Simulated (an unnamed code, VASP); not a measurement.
# Sb2As: VASP beside the unnamed code

```
Sb As
1.0
     1.99734    1.15317    5.79553
    -1.99734    1.15317    5.79553
     0.00000   -2.30634    5.79553
Sb As
2 1
Direct
  0.77181 0.77181 0.77181
  0.55829 0.55829 0.55829
  0.00321 0.00321 0.00321
```

Alike in both runs: functional PBE; k mesh 6 × 6 × 6; occupations gaussian, width 0.1 eV; no spin polarisation.

The unnamed code relaxed the structure, and its values are those at the end. VASP's run is a single point on that final structure, the one shown.

```csv
,VASP,unnamed code
version,VASP 6.6.1,unnamed code
potentials or method,"VASP PAW PBE potentials, release 64 (Sb, As)","scalar-relativistic, plane waves, PAW"
plane-wave cutoff (eV),520,420
valence electrons in the cell,15,45
```

The unnamed code gave:

- gap on the k mesh at the Fermi level (eV): none
- pressure (GPa): 0.0
- rms of the force components (eV/Å): 0.009

Question: Estimate VASP's values.

Answer: gap on the k mesh at the Fermi level (eV): none; pressure (GPa): 0.0; rms of the force components (eV/Å): 0.012.

A gap of «none» marks a metal or a gap that the smearing closes. With one functional, cell and mesh, what is left measures potentials, basis and numerics. VASP's potentials hold 15 valence electrons a cell and the unnamed code's 45, so a difference there can come from the potentials and not from the codes.

Spin-orbit coupling is off throughout.

Run times:

- unnamed code: 39 s of wall time on 1 thread of an Intel Xeon 6975P-C (Granite Rapids), started by `dft run input.yaml --threads 1 --pin off --max-ram 2560MiB --backend cpu --events-out ev --progress --plain --runs-dir out`.

Each time is that of a single run on a host shared with other jobs, which can slow it. The unnamed code's time covers its whole relaxation, of 14 steps. The unnamed code was a development build.
